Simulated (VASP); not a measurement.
# SiS3 (Pm-3m) in VASP: a series of runs

The runs below take SiS3 through single point, relaxation of cell and atoms, with r2SCAN.

All numbers are computed with VASP 6.6.1; they aren't measurements. Logs are shortened: lines on timing, memory, paths and dates and some standing lists are left out, and cuts for length are marked.

**1. The cell of the first run**

It takes space group Pm-3m (No. 221, cubic). Conventional cell: a = 4.080 Å, b = 4.080 Å, c = 4.080 Å, α = 90.00°, β = 90.00°, γ = 90.00°. Within 3.8 Å of Si (site symmetry m-3m) lie 12 S at 2.89 Å. S (site symmetry 4/mmm) has 4 Si at 2.89 Å and 8 S at 2.89 Å within 3.8 Å.

**2. Single point, r2SCAN**

POSCAR

```
SiS3
1.0
    4.0803487758      0.0000000000      0.0000000000
    0.0000000000      4.0803487758      0.0000000000
    0.0000000000      0.0000000000      4.0803487758
Si S
1 3
Direct
    0.0000000000      0.0000000000      0.0000000000
    0.0000000000      0.5000000000      0.5000000000
    0.5000000000      0.0000000000      0.5000000000
    0.5000000000      0.5000000000      0.0000000000
```

INCAR.step1

```
SYSTEM = SiS3
PREC = Accurate
ENCUT = 520
ISMEAR = 0
SIGMA = 0.1
LREAL = .FALSE.
LASPH = .TRUE.
NELM = 60
NBANDS = 19
GGA = PE
ALGO = Normal
EDIFF = 1E-4
LWAVE = .TRUE.
LCHARG = .FALSE.
```

INCAR.step2

```
SYSTEM = SiS3
PREC = Accurate
ENCUT = 520
EDIFF = 1E-7
ISMEAR = 0
SIGMA = 0.1
LREAL = .FALSE.
LASPH = .TRUE.
NELM = 60
ALGO = Normal
ISIF = 2
LWAVE = .FALSE.
LCHARG = .FALSE.
METAGGA = R2SCAN
LMIXTAU = .TRUE.
NBANDS = 19
ISTART = 1
```

KPOINTS

```
Automatic mesh
0
G
  4 4 4
  0 0 0
```

Potentials or basis: VASP PAW PBE potentials, release 64 (Si, S).

Started as:

```console
> cat potpaw_PBE.64/Si/POTCAR potpaw_PBE.64/S/POTCAR > POTCAR
> cp INCAR.step1 INCAR
> mpirun -np 1 vasp_std > vasp.out
> cp INCAR.step2 INCAR
> mpirun -np 1 vasp_std > vasp.out
```

OUTCAR:

```text
SYSTEM = SiS3
   PREC = Accurate
   ENCUT = 520
   EDIFF = 1E-7
   ISMEAR = 0
   LREAL = .FALSE.
   LASPH = .TRUE.
   NELM = 60
   ISIF = 2
   METAGGA = R2SCAN
   ISTART = 1

 ion  position               nearest neighbor table
   1  0.000  0.000  0.000-   2 2.89   3 2.89   4 2.89   2 2.89   3 2.89   2 2.89   4 2.89   2 2.89
                             3 2.89   4 2.89   3 2.89   4 2.89
   2  0.000  0.500  0.500-   1 2.89   1 2.89   1 2.89   1 2.89
   3  0.500  0.000  0.500-   1 2.89   1 2.89   1 2.89   1 2.89
   4  0.500  0.500  0.000-   1 2.89   1 2.89   1 2.89   1 2.89

  LATTYP: Found a simple cubic cell.
 ALAT       =     4.0803487758

  Lattice vectors:

 A1 = (   4.0803487758,   0.0000000000,   0.0000000000)
 A2 = (   0.0000000000,   4.0803487758,   0.0000000000)
 A3 = (   0.0000000000,   0.0000000000,   4.0803487758)

Analysis of symmetry for initial positions (statically):
=====================================================================
 Subroutine PRICEL returns:
 Original cell was already a primitive cell.

 Routine SETGRP: Setting up the symmetry group for a
 simple cubic supercell.

 Subroutine GETGRP returns: Found 48 space group operations
 (whereof 48 operations were pure point group operations)
 out of a pool of 48 trial point group operations.

The static configuration has the point symmetry O_h .

Analysis of symmetry for dynamics (positions and initial velocities):
=====================================================================
 Subroutine PRICEL returns:
 Original cell was already a primitive cell.

 Routine SETGRP: Setting up the symmetry group for a
 simple cubic supercell.

 Subroutine GETGRP returns: Found 48 space group operations
 (whereof 48 operations were pure point group operations)
 out of a pool of 48 trial point group operations.

The dynamic configuration has the point symmetry O_h .

 Subroutine INISYM returns: Found 48 space group operations
 (whereof 48 operations are pure point group operations),
 and found     1 'primitive' translations

----------------------------------------------------------------------------------------

                                     Primitive cell

  volume of cell :      67.9347

  direct lattice vectors                    reciprocal lattice vectors
     4.080348776  0.000000000  0.000000000     0.245077089  0.000000000  0.000000000
     0.000000000  4.080348776  0.000000000     0.000000000  0.245077089  0.000000000
     0.000000000  0.000000000  4.080348776     0.000000000  0.000000000  0.245077089

  length of vectors
     4.080348776  4.080348776  4.080348776     0.245077089  0.245077089  0.245077089

  position of ions in fractional coordinates (direct lattice)
     0.000000000  0.000000000  0.000000000
     0.000000000  0.500000000  0.500000000
     0.500000000  0.000000000  0.500000000
     0.500000000  0.500000000  0.000000000

  ion indices of the primitive-cell ions
   primitive index   ion index
                 1           1
                 2           2
                 3           3
                 4           4

----------------------------------------------------------------------------------------

 KPOINTS: Automatic mesh

Automatic generation of k-mesh.
 Grid dimensions read from file:
 generate k-points for:    4    4    4

 Generating k-lattice:

  Cartesian coordinates                     Fractional coordinates (reciprocal lattice)
     0.061269272  0.000000000  0.000000000     0.250000000  0.000000000  0.000000000
     0.000000000  0.061269272  0.000000000     0.000000000  0.250000000  0.000000000
     0.000000000  0.000000000  0.061269272     0.000000000  0.000000000  0.250000000

  Length of vectors
     0.061269272  0.061269272  0.061269272

  Shift w.r.t. Gamma in fractional coordinates (k-lattice)
     0.000000000  0.000000000  0.000000000

 Subroutine IBZKPT returns following result:
 ===========================================

 Found     10 irreducible k-points:

 Following reciprocal coordinates:
            Coordinates               Weight
  0.000000  0.000000  0.000000      1.000000
  0.250000  0.000000  0.000000      6.000000
  0.500000  0.000000  0.000000      3.000000
  0.250000  0.250000  0.000000     12.000000
  0.500000  0.250000  0.000000     12.000000
  0.500000  0.500000  0.000000      3.000000
  0.250000  0.250000  0.250000      8.000000
  0.500000  0.250000  0.250000     12.000000
  0.500000  0.500000  0.250000      6.000000
  0.500000  0.500000  0.500000      1.000000
   k-points           NKPTS =     10   k-points in BZ     NKDIM =     10   number of bands    NBANDS=     19
   number of dos      NEDOS =    301   number of ions     NIONS =      4
   total plane-waves  NPLWV =  27000
   dimension x,y,z NGX =    30 NGY =   30 NGZ =   30
   dimension x,y,z NGXF=    60 NGYF=   60 NGZF=   60
   ions per type =               1   3
   NGX,Y,Z   is equivalent  to a cutoff of  12.22, 12.22, 12.22 a.u.
[... 29 lines left out ...]
   IMIX   =      4    mixing-type and parameters
     AMIX     =   0.40;   BMIX     =  1.00
     AMIX_MAG =   1.60;   BMIX_MAG =  1.00
  volume/ion in A,a.u.               =      16.98       114.61
  Fermi-wavevector in a.u.,A,eV,Ry     =   1.124221  2.124470 17.196040  1.263873
  Thomas-Fermi vector in A             =   2.260892
   LORBIT       =      0    0 simple, 1 ext, 2 COOP (PROOUT), +10 PAW based schemes
   METAGGA = R2SCAN    functional components
   LHFCALC =     F    Hartree Fock is set to
   AEXX    =    0.0000 exact exchange contribution
   IVDW    =     0    specifies the selected vdW correction
   LEPSILON=     F    determine dielectric tensor
   LRPA    =     F    only Hartree local field effects (RPA)
 non-spin polarized calculation
 Gauss-broadening in eV      SIGMA  =   0.10
  energy-cutoff  :      520.00
  volume of cell :       67.93
 maximum number of plane-waves:      1856
   NGX = 15   NGY = 15   NGZ = 15

 number of electron      21.9999988 magnetization

 Free energy of the ion-electron system (eV)
  ---------------------------------------------------
  ext. energy  EPLUGINS =         0.00000000
  ---------------------------------------------------
  free energy    TOTEN  =       -28.05726729 eV

  energy without entropy =      -28.04113215  energy(sigma->0) =      -28.04919972

 E-fermi :   7.0017     XC(G=0): -11.3227

 val. band max:        6.9589561125   @ k =   0.5000   0.5000   0.2500
 cond. band min:       7.1622903640   @ k =   0.2500   0.0000   0.0000
 fundamental gap:      0.2033342515
 Fermi energy:         7.0017371840

 k-point     1 :       0.0000    0.0000    0.0000
  band No.  band energies     occupation
      1      -9.5707      2.00000
      2      -4.6269      2.00000
      3      -4.6269      2.00000
      4       0.8649      2.00000
      5       0.8649      2.00000
      6       0.8649      2.00000
[... 11 lines left out ...]
     18      12.5383      0.00000
     19      13.0803      0.00000

 k-point     2 :       0.2500    0.0000    0.0000
  band No.  band energies     occupation
      1      -9.1188      2.00000
      2      -5.7333      2.00000
      3      -4.5299      2.00000
      4       0.1178      2.00000
      5       1.3389      2.00000
      6       1.3389      2.00000
[... 11 lines left out ...]
     18      13.8606      0.00000
     19      14.4755      0.00000

 k-point     3 :       0.5000    0.0000    0.0000
  band No.  band energies     occupation
      1      -8.1753      2.00000
      2      -7.2146      2.00000
      3      -4.4271      2.00000
      4       0.1509      2.00000
      5       2.3801      2.00000
      6       2.3801      2.00000
[... 11 lines left out ...]
     18      15.2990      0.00000
     19      16.6175      0.00000

 k-point     4 :       0.2500    0.2500    0.0000
  band No.  band energies     occupation
      1      -8.6801      2.00000
      2      -5.8093      2.00000
      3      -5.1530      2.00000
      4      -0.7799      2.00000
      5       1.8083      2.00000
      6       2.8640      2.00000
[... 99 lines left out ...]
     18      16.8093      0.00000
     19      16.9603      0.00000

 k-point     9 :       0.5000    0.5000    0.2500
  band No.  band energies     occupation
      1      -6.4140      2.00000
      2      -6.4020      2.00000
      3      -6.4020      2.00000
      4      -1.6115      2.00000
      5       0.7288      2.00000
      6       1.0901      2.00000
[... 11 lines left out ...]
     18      17.3104      0.00000
     19      17.3104      0.00000

 k-point    10 :       0.5000    0.5000    0.5000
  band No.  band energies     occupation
      1      -6.1821      2.00000
      2      -6.1821      2.00000
      3      -6.1821      2.00000
      4      -0.3505      2.00000
      5      -0.0105      2.00000
      6      -0.0105      2.00000
[... 11 lines left out ...]
     18      16.5593      0.00000
     19      16.5593      0.00000

------------------------ aborting loop because EDIFF is reached ----------------------------------------

  FORCE on cell =-STRESS in cart. coord.  units (eV):
  Direction    XX          YY          ZZ          XY          YZ          ZX
  --------------------------------------------------------------------------------------
  -------------------------------------------------------------------------------------
  Total       -0.0719836     -0.0719836     -0.0719836     -0.0000000     -0.0000000     -0.0000000
  in kB       -1.6976661     -1.6976661     -1.6976661     -0.0000000     -0.0000000     -0.0000000
  external PRESSURE =      -1.6976661 kB  Pullay stress =       0.0000000 kB

 VOLUME and BASIS-vectors are now :
 -----------------------------------------------------------------------------
  energy-cutoff  :      520.00
  volume of cell :       67.93
      direct lattice vectors                 reciprocal lattice vectors
     4.080348776  0.000000000  0.000000000     0.245077089  0.000000000  0.000000000
     0.000000000  4.080348776  0.000000000     0.000000000  0.245077089  0.000000000
     0.000000000  0.000000000  4.080348776     0.000000000  0.000000000  0.245077089

 POSITION                                       TOTAL-FORCE (eV/Angst)
 -----------------------------------------------------------------------------------
      0.00000      0.00000      0.00000         0.000000      0.000000      0.000000
      0.00000      2.04017      2.04017         0.000000      0.000000      0.000000
      2.04017      0.00000      2.04017         0.000000      0.000000      0.000000
      2.04017      2.04017      0.00000         0.000000      0.000000      0.000000
 -----------------------------------------------------------------------------------
    total drift:                                0.000000      0.000000     -0.000000

  FREE ENERGIE OF THE ION-ELECTRON SYSTEM (eV)
  ---------------------------------------------------
  free  energy   TOTEN  =       -28.0572672908 eV

  energy  without entropy=      -28.0411321515  energy(sigma->0) =      -28.04919972
```

Run time: 33 s. Hardware: 1 thread of Intel Xeon 6975P-C (Granite Rapids), shared host; peak memory 0.16 GiB.

Results:

- Free energy: -28.0573 eV
- Pressure: -0.2 GPa
- Band gap on the k mesh: zero (bands 11 and 12 overlap by 1.79 eV)

Caveat: the k points lie up to 0.38 Å⁻¹ apart, too coarse for converged energies and pressures of a metal; the PAW data sets were made with another functional, which shifts forces and pressure a little.

**3. Single point, r2SCAN**

This run uses another cell than the first one, of 19.06 Å³/atom.

POSCAR

```
SiS3
1.0
    4.2405701830      0.0000000000      0.0000000000
    0.0000000000      4.2405701830      0.0000000000
    0.0000000000      0.0000000000      4.2405701830
Si S
1 3
Direct
    0.0000000000      0.0000000000      0.0000000000
    0.0000000000      0.5000000000      0.5000000000
    0.5000000000      0.0000000000      0.5000000000
    0.5000000000      0.5000000000      0.0000000000
```

INCAR.step1 is that of step 2.

INCAR.step2: that of step 2 with these lines changed.

```diff
@@ -3,3 +3,3 @@
 ENCUT = 520
-EDIFF = 1E-7
+EDIFF = 1E-6
 ISMEAR = 0
```

KPOINTS is that of step 2.

Potentials or basis: VASP PAW PBE potentials, release 64 (Si, S).

Started as:

```console
> cat potpaw_PBE.64/Si/POTCAR potpaw_PBE.64/S/POTCAR > POTCAR
> cp INCAR.step1 INCAR
> mpirun -np 1 vasp_std > vasp.out
> cp INCAR.step2 INCAR
> mpirun -np 1 vasp_std > vasp.out
```

Wall time 24 s (1 thread of Intel Xeon 6975P-C (Granite Rapids), shared host); peak memory 0.17 GiB.

Results (log left out):

| Quantity | Value |
| --- | --- |
| Free energy | -27.8662 eV |
| Pressure | -6.5 GPa |
| Band gap on the k mesh | zero (bands 11 and 12 overlap by 1.48 eV) |

Levels at points of the mesh, in eV from the Fermi level:
```tsv
k point	band 7	band 8	band 9	band 10	band 11	band 12	band 13	band 14	band 15	band 16
(0.00, 0.00, 0.00)	-5.29	-0.97	-0.97	-0.97	0.35	0.35	0.35	4.82	4.82	4.82
(0.50, 0.00, 0.00)	-3.17	-3.17	-2.23	-1.75	0.06	0.40	0.40	1.11	3.03	3.03
(0.50, 0.50, 0.00)	-3.19	-2.38	-2.38	-2.22	-1.87	0.51	1.12	1.21	4.00	4.00
(0.50, 0.50, 0.50)	-6.06	-6.06	1.26	1.26	1.26	1.33	1.33	5.00	5.00	5.00
```

Caveat: the k points lie up to 0.37 Å⁻¹ apart, too coarse for converged energies and pressures of a metal; the PAW data sets were made with another functional, which shifts forces and pressure a little.

**4. Relaxation of cell and atoms, r2SCAN**

This run uses another cell than the first one, of 19.06 Å³/atom.

POSCAR is that of step 3.

INCAR.step1

```
ALGO     = Normal         # electronic algorithm
EDIFF    = 1E-4           # SCF threshold, eV
ENCUT    = 600            # plane-wave cutoff, eV
GGA      = PE             # functional
ISMEAR   = 0              # smearing method
LASPH    = True           # aspherical terms in the spheres
LCHARG   = False          # write CHGCAR
LREAL    = False          # projectors in reciprocal space
LWAVE    = True           # write WAVECAR
NELM     = 80             # most SCF steps
PREC     = Accurate       # precision mode
SIGMA    = 0.1            # smearing width, eV
```

INCAR.step2

```
ALGO     = Normal         # electronic algorithm
EDIFF    = 1E-6           # SCF threshold, eV
EDIFFG   = -0.04          # ionic threshold
ENCUT    = 600            # plane-wave cutoff, eV
IBRION   = 2              # ionic algorithm
ISIF     = 3              # what is computed and relaxed
ISMEAR   = 0              # smearing method
ISTART   = 1            
LASPH    = True           # aspherical terms in the spheres
LCHARG   = False          # write CHGCAR
LMIXTAU  = True         
LREAL    = False          # projectors in reciprocal space
LWAVE    = False          # write WAVECAR
METAGGA  = R2SCAN         # meta-GGA
NELM     = 80             # most SCF steps
NSW      = 90             # ionic steps
PREC     = Accurate       # precision mode
SIGMA    = 0.1            # smearing width, eV
```

KPOINTS

```
k-points
0
Gamma
  4 4 4
```

Started as:

```console
> cat potpaw_PBE.64/Si/POTCAR potpaw_PBE.64/S/POTCAR > POTCAR
> cp INCAR.step1 INCAR
> mpirun -np 1 vasp_std > vasp.out
> cp INCAR.step2 INCAR
> mpirun -np 1 vasp_std > vasp.out
```

It took 58 s on 1 thread of Intel Xeon 6975P-C (Granite Rapids), shared host; peak memory 0.21 GiB.

It converged, with:

```yaml
Free_energy: -28.0580 eV
Relaxed_volume: 17.01 Å³/atom
Relaxed_cell: a = 4.082 Å, b = 4.082 Å, c = 4.082 Å, α = 90.00°, β = 90.00°, γ = 90.00°
Space_group_after_relaxing_to_0.1_Å: Pm-3m (No. 221)
Energy_gained_by_relaxing: 47.8 meV/atom
Ionic_steps: 2
Pressure_after_relaxing: -0.2 GPa
Band_gap_on_the_k_mesh: zero (bands 11 and 12 overlap by 1.78 eV)
```

Step by step:
```tsv
step	energy change (eV)	largest force (eV/Å)	pressure (GPa)	volume (Å³)
1	0.0000	0.0000	-6.49	76.26
2	-0.1914	0.0000	-0.23	68.04
```

Final structure:
```
Si S
1.0
     4.08250    0.00000    0.00000
     0.00000    4.08250    0.00000
     0.00000    0.00000    4.08250
Si S
1 3
Cartesian
  0.0000 0.0000 0.0000
  0.0000 2.0412 2.0412
  2.0412 0.0000 2.0412
  2.0412 2.0412 0.0000
```

Levels at points of the mesh, in eV from the Fermi level:
```
           k point  band 8  band 9  band 10  band 11  band 12  band 13  band 14  band 15
(0.00, 0.00, 0.00)   -1.14   -1.14    -1.14     0.38     0.38     0.38     5.53     5.53
(0.50, 0.00, 0.00)   -3.75   -2.73    -2.09     0.45     0.45     0.45     1.25     3.30
(0.50, 0.50, 0.00)   -2.85   -2.85    -2.70    -1.76     0.26     1.34     1.42     4.49
(0.50, 0.50, 0.50)   -7.00    1.52     1.52     1.52     1.59     1.59     5.70     5.70
```

Caveat: the k points lie up to 0.38 Å⁻¹ apart in the final cell, too coarse for converged energies and pressures of a metal; the PAW data sets were made with another functional, which shifts forces and pressure a little.

**5. Single point, r2SCAN**

This run uses another cell than the first one, of 16.66 Å³/atom.

POSCAR

```
SiS3
1.0
    4.0542997078      0.0000000000      0.0000000000
    0.0000000000      4.0542997078      0.0000000000
    0.0000000000      0.0000000000      4.0542997078
Si S
1 3
Direct
    0.0000000000      0.0000000000      0.0000000000
    0.0000000000      0.5000000000      0.5000000000
    0.5000000000      0.0000000000      0.5000000000
    0.5000000000      0.5000000000      0.0000000000
```

INCAR.step1

```
  ALGO = Normal
  EDIFF = 1E-4
  ENCUT = 520
  GGA = PE
  ISMEAR = 0
  LASPH = True
  LCHARG = False
  LREAL = False
  LWAVE = True
  NBANDS = 19
  NELM = 60
  PREC = Accurate
  SIGMA = 0.1
```

INCAR.step2

```
  ALGO = Normal
  EDIFF = 1E-6
  ENCUT = 520
  ISIF = 2
  ISMEAR = 0
  ISTART = 1
  LASPH = True
  LCHARG = False
  LMIXTAU = True
  LREAL = False
  LWAVE = False
  METAGGA = R2SCAN
  NBANDS = 19
  NELM = 60
  PREC = Accurate
  SIGMA = 0.1
```

KPOINTS

```
k-points
0
Gamma
  12 12 12
```

Started as:

```console
> cat potpaw_PBE.64/Si/POTCAR potpaw_PBE.64/S/POTCAR > POTCAR
> cp INCAR.step1 INCAR
> mpirun -np 1 vasp_std > vasp.out
> cp INCAR.step2 INCAR
> mpirun -np 1 vasp_std > vasp.out
```

It took 2.6 min on 1 thread of Intel Xeon 6975P-C (Granite Rapids), shared host; peak memory 0.22 GiB.

Results (log left out):

```yaml
Free_energy: -28.1908 eV
Pressure: -0.2 GPa
Band_gap_on_the_k_mesh: zero (bands 11 and 12 overlap by 1.88 eV)
```

Levels at points of the mesh, in eV from the Fermi level:
```tsv
k point	band 8	band 9	band 10	band 11	band 12	band 13	band 14	band 15
(0.00, 0.00, 0.00)	-1.17	-1.17	-1.17	0.41	0.41	0.41	5.43	5.43
(0.50, 0.00, 0.00)	-3.85	-2.83	-2.13	0.46	0.46	0.54	1.32	3.37
(0.50, 0.50, 0.00)	-2.94	-2.94	-2.77	-1.71	0.24	1.38	1.48	4.61
(0.50, 0.50, 0.50)	-7.01	1.56	1.56	1.56	1.66	1.66	5.88	5.88
```

Caveat: the PAW data sets were made with another functional, which shifts forces and pressure a little.

**6. The runs side by side**

```tsv
task	cell	k mesh	cutoff (eV)	gap on the mesh (eV)	pressure (GPa)
single point	a = 4.080 Å, 4 atoms	4 × 4 × 4	520	none	-0.2
single point	a = 4.241 Å, 4 atoms	4 × 4 × 4	520	none	-6.5
relaxation of cell and atoms	relaxed from a = 4.241 Å, 4 atoms	4 × 4 × 4	600	none	-0.2
single point	a = 4.054 Å, 4 atoms	12 × 12 × 12	520	none	-0.2
```

Alike in all rows: level r2SCAN; potentials or basis VASP PAW PBE potentials, release 64 (Si, S); no spin polarisation; smearing gaussian 0.1 eV.

Caveats: some runs use coarse meshes; the PAW data sets were made with another functional, which shifts forces and pressure a little.

Total energies depend on the potentials used, so only differences within one code and one set of settings carry meaning.

The gap in the log of VASP goes by the Fermi energy; the results here count the filled bands.